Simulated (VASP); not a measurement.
Here is a VASP 6.6.1 calculation.

File INCAR:

```
PREC = Accurate ; ENCUT = 520
EDIFF = 1E-8 ; ISMEAR = 0
SIGMA = 0.01 ; LREAL = False
LASPH = True ; NELM = 80
ALGO = Normal ; ISIF = 2
LWAVE = False ; LCHARG = False
METAGGA = R2SCAN ; LMIXTAU = True
IBRION = 6 ; NFREE = 2
POTIM = 0.015 ; NSW = 1
```

KPOINTS

```
regular mesh
0
Gamma
  8 8 6
```

POSCAR

```
YHSe
1.0
    3.7202607738      0.0000000000      0.0000000000
   -1.8601303869      3.2218403388      0.0000000000
    0.0000000000      0.0000000000      3.7960738304
Y H Se
1 1 1
Direct
    0.0000000000      0.0000000000      0.0000000000
    0.3333333333      0.6666666667      0.0000000000
    0.6666666667      0.3333333333      0.5000000000
```

Potentials or basis: VASP PAW PBE potentials, release 64 (Y_sv, H, Se).

The run is started by

```sh
$ cat potpaw_PBE.64/Y_sv/POTCAR potpaw_PBE.64/H/POTCAR potpaw_PBE.64/Se/POTCAR > POTCAR
$ mpirun -np 1 vasp_std > vasp.out
```

Question: Estimate the highest phonon frequency at Γ, LO-TO splitting left out.

Answer: 1223 cm⁻¹.

Phonon frequencies in cm⁻¹ (negative: imaginary):
```
              q point                      frequencies
(0.000, 0.000, 0.000)  0 0 0 214 214 239 783 1223 1223
```

Caveat: the cell stands under pressure or tension, which shifts response properties.

Cost: the r2SCAN phonon run behind this needed 16 min of wall time on one MPI rank of Intel Xeon 6975P-C (Granite Rapids). The host was shared with other jobs.
